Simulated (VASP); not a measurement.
Set up this calculation in VASP 6.6.1, as the native input.

* Task: single point
* Functional: PBE
* Potentials or basis: VASP PAW PBE potentials, release 64 (Al)
* Cutoff: 400 eV
* k mesh: 12 × 12 × 1
* Occupations: methfessel-paxton, width 0.1 eV
* Spin: no spin polarisation
* Dipole correction: yes
* Further INCAR settings: ALGO = Normal; EDIFF = 1e-06; NBANDS = 14; NELMDL = -8

The structure of Al lies in POSCAR:

```
Al
1.0
    3.0028735209      0.0000000000      0.0000000000
    0.0000000000      3.0028735209      0.0000000000
    0.0000000000      0.0000000000     26.0044829957
Al
4
Direct
    0.0000000000      0.0000000000      0.5504851223
    0.5000000000      0.5000000000      0.6266931955
    0.0000000000      0.0000000000      0.7007813337
    0.5000000000      0.5000000000      0.7771085892
```

The input as run:

INCAR

```
SYSTEM = Al
PREC     = Accurate       ! precision mode
ENCUT    = 400            ! plane-wave cutoff, eV
EDIFF    = 1E-6           ! SCF threshold, eV
ISMEAR   = 1              ! smearing method
SIGMA    = 0.1            ! smearing width, eV
LREAL    = .FALSE.        ! projectors in reciprocal space
LASPH    = .TRUE.         ! aspherical terms in the spheres
NELM     = 120            ! most SCF steps
ALGO     = Normal         ! electronic algorithm
ISIF     = 2              ! what is computed and relaxed
LWAVE    = .FALSE.        ! write WAVECAR
LCHARG   = .FALSE.        ! write CHGCAR
LDIPOL   = .TRUE.       
IDIPOL   = 3            
DIPOL    = 0.5 0.5 0.664
GGA      = PE             ! functional
NBANDS   = 14             ! bands
GGA_COMPAT= .FALSE.      
NELMDL   = -8
```

KPOINTS

```
regular mesh
0
G
  12 12 1
  0 0 0
```

Potentials or basis: VASP PAW PBE potentials, release 64 (Al).

Command:

```console
$ cat potpaw_PBE.64/Al/POTCAR > POTCAR
$ mpirun -np 1 vasp_std > vasp.out
```

Results of the run:

```yaml
Largest_force: 0.008 eV/Å
Band_gap_on_the_k_mesh: zero (band 6 reaches 1.52 eV, above the bottom of band 7 at -1.46 eV)
```

It took 40 s on 1 thread of Intel(R) Xeon(R) 6975P-C (Granite Rapids), on a shared host, peak memory 0.25 GiB.
